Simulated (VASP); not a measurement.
# Ga2SbP (P1) in VASP: a series of runs, part 2 of 2

VASP 6.6.1. The steps go on from the part before.

### 3 Single point, r2SCAN

File POSCAR:

```
Ga2SbP
1.0
    8.1852437475      0.0000000000      0.0000000000
    0.0000000000      8.1852437475      0.0000000000
    0.0000000000      0.0000000000      5.8034925878
P Ga Sb
4 8 4
Direct
   -0.0117857211     -0.0006063350      0.0107150994
   -0.0212872097      0.5131817854     -0.0273959168
    0.5029151394     -0.0123507623      0.0124054608
    0.4963688468      0.5003354972      0.0017961598
    0.0008417587      0.2466167242      0.7748570248
    0.2499897453     -0.0065123290      0.2380237381
    0.0007514743      0.7589695789      0.7623781599
    0.2564670112      0.5022054476      0.2182830392
    0.5007871636      0.2625816734      0.7627057213
    0.7439415597      0.0052361300      0.2320928268
    0.4991519038      0.7505434401      0.7791297967
    0.7687107671      0.5005055593      0.2455459326
    0.2493936727      0.2554520140      0.4962291166
    0.2443654779      0.7428411649      0.5069879828
    0.7511790961      0.2363261327      0.4952726236
    0.7518374761      0.7537019288      0.4946872864
```

File INCAR.step1:

```
PREC = Accurate ; ENCUT = 440
ISMEAR = -1 ; SIGMA = 0.086
LREAL = False ; LASPH = True
NELM = 120 ; NBANDS = 86
GGA = PE ; ALGO = Normal
EDIFF = 1E-5 ; LWAVE = True
LCHARG = False ; GGA_COMPAT = False
```

File INCAR.step2:

```
PREC = Accurate ; ENCUT = 440
EDIFF = 1E-6 ; ISMEAR = -1
SIGMA = 0.086 ; LREAL = False
LASPH = True ; NELM = 120
ALGO = Normal ; ISIF = 2
LWAVE = False ; LCHARG = True
METAGGA = R2SCAN ; LMIXTAU = True
LELF = True ; LVHAR = True
NBANDS = 86 ; ISTART = 1
GGA_COMPAT = False
```

File KPOINTS:

```
Automatic mesh
0
Gamma
  2 2 2
```

Potentials or basis: VASP PAW PBE potentials, release 64 (P, Ga_d, Sb).

The run is started by

```bash
> cat potpaw_PBE.64/P/POTCAR potpaw_PBE.64/Ga_d/POTCAR potpaw_PBE.64/Sb/POTCAR > POTCAR
> cp INCAR.step1 INCAR
> mpirun -np 1 vasp_std > vasp.out
> cp INCAR.step2 INCAR
> mpirun -np 1 vasp_std > vasp.out
```

OUTCAR:

```text
PREC = Accurate
   ENCUT = 440
   EDIFF = 1E-6
   ISMEAR = -1
   LREAL = False
   LASPH = True
   NELM = 120
   ISIF = 2
   METAGGA = R2SCAN
   ISTART = 1

 ion  position               nearest neighbor table
   1  0.988  0.999  0.011-  10 2.38   7 2.44   5 2.45   6 2.52
   2  0.979  0.513  0.973-  12 2.34   7 2.36   5 2.47   8 2.69
   3  0.503  0.988  0.012-  10 2.35  11 2.37   6 2.45   9 2.68
   4  0.496  0.500  0.002-   8 2.33   9 2.39  11 2.42  12 2.64
   5  0.001  0.247  0.775-   1 2.45   2 2.47  13 2.60  15 2.61
   6  0.250  0.993  0.238-   3 2.45   1 2.52  14 2.58  13 2.62
[... 8 lines left out ...]
  15  0.751  0.236  0.495-  10 2.43   9 2.58  12 2.61   5 2.61
  16  0.752  0.754  0.495-  12 2.53  10 2.56   7 2.56  11 2.65

  LATTYP: Found a simple tetragonal cell.
 ALAT       =     8.1852437475
 C/A-ratio  =     0.7090189085

  Lattice vectors:

 A1 = (   8.1852437475,   0.0000000000,   0.0000000000)
 A2 = (   0.0000000000,   8.1852437475,   0.0000000000)
 A3 = (   0.0000000000,   0.0000000000,   5.8034925878)

Analysis of symmetry for initial positions (statically):
=====================================================================
 Subroutine PRICEL returns:
 Original cell was already a primitive cell.

 Routine SETGRP: Setting up the symmetry group for a
 simple tetragonal supercell.

 Subroutine GETGRP returns: Found  1 space group operations
 (whereof  1 operations were pure point group operations)
 out of a pool of 16 trial point group operations.

The static configuration has the point symmetry C_1 .

Analysis of symmetry for dynamics (positions and initial velocities):
=====================================================================
 Subroutine PRICEL returns:
 Original cell was already a primitive cell.

[... 139 lines left out ...]
  volume/ion in A,a.u.               =      24.30       163.99
  Fermi-wavevector in a.u.,A,eV,Ry     =   1.175650  2.221657 18.805337  1.382153
  Thomas-Fermi vector in A             =   2.312027
   LORBIT       =      0    0 simple, 1 ext, 2 COOP (PROOUT), +10 PAW based schemes
   METAGGA = R2SCAN    functional components
   LHFCALC =     F    Hartree Fock is set to
   AEXX    =    0.0000 exact exchange contribution
   IVDW    =     0    specifies the selected vdW correction
   LEPSILON=     F    determine dielectric tensor
   LRPA    =     F    only Hartree local field effects (RPA)
 non-spin polarized calculation
  energy-cutoff  :      440.00
  volume of cell :      388.82
 maximum number of plane-waves:      8168
 NGX is ok and might be reduce to    56
   NGX = 27   NGY = 27   NGZ = 19

 number of electron     144.0000054 magnetization

 Free energy of the ion-electron system (eV)
  ---------------------------------------------------
  ext. energy  EPLUGINS =         0.00000000
  ---------------------------------------------------
  free energy    TOTEN  =      -233.61846358 eV

  energy without entropy =     -233.60174732  energy(sigma->0) =     -233.61010545

 E-fermi :   5.1081     XC(G=0): -10.1012

 val. band max:        4.8809696136   @ k =   0.0000   0.0000   0.0000
 cond. band min:       5.3850496836   @ k =   0.0000   0.0000   0.5000
 fundamental gap:      0.5040800701
 Fermi energy:         5.1080940476

 k-point     1 :       0.0000    0.0000    0.0000
  band No.  band energies     occupation
      1     -10.8488      2.00000
      2     -10.8242      2.00000
      3     -10.8146      2.00000
      4     -10.7955      2.00000
      5     -10.7887      2.00000
      6     -10.7793      2.00000
[... 685 lines left out ...]
     83       9.4760      0.00000
     84       9.6349      0.00000
 [bands above 84 left out]

------------------------ aborting loop because EDIFF is reached ----------------------------------------

  FORCE on cell =-STRESS in cart. coord.  units (eV):
  Direction    XX          YY          ZZ          XY          YZ          ZX
  --------------------------------------------------------------------------------------
  -------------------------------------------------------------------------------------
  Total        2.2655435      3.3771627      0.8555751      0.0798645      1.8271815     -1.3867971
  in kB        9.3353440     13.9158553      3.5254620      0.3290879      7.5290399     -5.7144026
  external PRESSURE =       8.9255538 kB  Pullay stress =       0.0000000 kB

 VOLUME and BASIS-vectors are now :
 -----------------------------------------------------------------------------
  energy-cutoff  :      440.00
  volume of cell :      388.82
      direct lattice vectors                 reciprocal lattice vectors
     8.185243747  0.000000000  0.000000000     0.122171072  0.000000000  0.000000000
     0.000000000  8.185243747  0.000000000     0.000000000  0.122171072  0.000000000
     0.000000000  0.000000000  5.803492588     0.000000000  0.000000000  0.172310033

 POSITION                                       TOTAL-FORCE (eV/Angst)
 -----------------------------------------------------------------------------------
      8.08877      8.18028      0.06218         0.913182      0.182820     -0.309150
      8.01100      4.20052      5.64450         1.279018     -0.881755      0.753452
      4.11648      8.08415      0.07199        -0.687468      1.039690     -0.630778
      4.06290      4.09537      0.01042         0.845971      0.091216      0.122916
      0.00689      2.01862      4.49688        -0.150658      0.134944      0.290487
      2.04623      8.13194      1.38137        -0.142630      0.232208     -0.390710
[... 8 lines left out ...]
      6.14858      1.93439      2.87431         0.205113      1.496206      0.809105
      6.15397      6.16923      2.87091        -0.469814      0.076263      0.484287
 -----------------------------------------------------------------------------------
    total drift:                                0.017983      0.026057      0.013068

  FREE ENERGIE OF THE ION-ELECTRON SYSTEM (eV)
  ---------------------------------------------------
  free  energy   TOTEN  =      -233.6184635782 eV

  energy  without entropy=     -233.6017473234  energy(sigma->0) =     -233.61010545
```

OUTCAR.step1:

```text
PREC = Accurate
   ENCUT = 440
   ISMEAR = -1
   LREAL = False
   LASPH = True
   NELM = 120
[... 946 lines left out ...]
      2.04623      8.13194      1.38137        -0.133451      0.232475     -0.451240
[... 8 lines left out ...]
      6.14858      1.93439      2.87431         0.191112      1.441616      0.794931
      6.15397      6.16923      2.87091        -0.484084      0.074878      0.460160
 -----------------------------------------------------------------------------------
    total drift:                               -0.001280     -0.000724     -0.000166

  FREE ENERGIE OF THE ION-ELECTRON SYSTEM (eV)
  ---------------------------------------------------
  free  energy   TOTEN  =       -63.3165646317 eV

  energy  without entropy=      -63.2675671095  energy(sigma->0) =      -63.29206587
```

Wall time 24 min (1 thread of Intel Xeon 8259CL, shared host); peak memory 0.45 GiB.

What came out:

```
Free energy            : -233.6185 eV
Pressure               : 0.9 GPa
Largest force          : 1.727 eV/Å
Band gap on the k mesh : 0.50 eV (least direct gap 0.54 eV)
```

Forces in eV/Å, atoms in the order of the input:
```
P    0.913  0.183 -0.309
P    1.279 -0.882  0.753
P   -0.687  1.040 -0.631
P    0.846  0.091  0.123
Ga  -0.151  0.135  0.290
Ga  -0.143  0.232 -0.391
Ga  -0.752  0.288  0.781
Ga  -1.038 -0.031 -0.477
Ga  -0.080 -0.630  0.735
Ga  -0.031 -1.190 -1.002
Ga   0.173 -0.293 -0.038
Ga  -0.826 -0.336 -0.749
Sb  -0.129 -0.398 -0.068
Sb   0.891  0.217 -0.312
Sb   0.205  1.496  0.809
Sb  -0.470  0.076  0.484
```

Levels at points of the mesh, in eV from the valence-band top:
```
           k point  band 70  band 71  band 72  band 73  band 74  band 75
(0.00, 0.00, 0.00)    -0.39    -0.14     0.00     0.54     1.11     1.14
(0.50, 0.00, 0.00)    -1.58    -0.46    -0.33     1.31     1.46     1.92
(0.00, 0.50, 0.00)    -1.55    -0.39    -0.23     1.33     1.49     1.89
(0.50, 0.50, 0.00)    -1.84    -1.80    -1.67     1.48     1.52     1.64
(0.00, 0.00, 0.50)    -1.18    -0.77    -0.71     0.50     0.55     1.18
(0.50, 0.00, 0.50)    -1.65    -1.24    -1.04     1.54     1.67     2.39
(0.00, 0.50, 0.50)    -1.63    -1.09    -1.07     1.58     1.67     2.33
(0.50, 0.50, 0.50)    -1.32    -1.30    -1.18     2.17     2.21     2.38
```

Caveat: the k points lie up to 0.54 Å⁻¹ apart; the atoms stand as in a frame of molecular dynamics; the PAW data sets were made with another functional, which shifts forces and pressure a little; spin-orbit coupling is left out, which moves the levels of the heavy elements.
